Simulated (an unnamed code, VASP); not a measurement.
**One calculation of Mn, two programs**

```
CELL_PARAMETERS angstrom
2.48055 0.00000 0.00000
-1.24027 2.14822 0.00000
0.00000 0.00000 4.01723
ATOMIC_POSITIONS crystal
Mn 0.33333 0.66667 0.75000
Mn 0.66667 0.33333 0.25000
```

Alike in both runs: task relaxation of cell and atoms; functional PBE; k mesh 20 × 20 × 10; occupations gaussian, width 0.05 eV; collinear spin.

|  | VASP | unnamed code |
| --- | --- | --- |
| version | VASP 6.6.1 | unnamed code |
| potentials or method | VASP PAW PBE potentials, release 64 (Mn_pv) | scalar-relativistic, plane waves, PAW |
| plane-wave cutoff (eV) | 500 | 420 |
| valence electrons in the cell | 26 | 30 |

VASP gave:

```
gap on the k mesh at the Fermi level, each at its own relaxed structure (eV)  : none
net moment per atom (μB)                                                      : 0.00
relaxed volume (Å³/atom)                                                      : 10.69
relaxed length of the cell vector where the two differ most in proportion (Å) : 4.010
```

Task: Which values does the unnamed code return?

Result: gap on the k mesh at the Fermi level, each at its own relaxed structure (eV): none; net moment per atom (μB): 0.00; relaxed volume (Å³/atom): 10.70; relaxed length of the cell vector where the two differ most in proportion (Å): 4.014.

A gap of «none» marks a metal or a gap that the smearing closes. VASP's potentials hold 26 valence electrons a cell and the unnamed code's 30, so a difference there can come from the potentials and not from the codes. The unnamed code's warnings: seeded moment not kept.
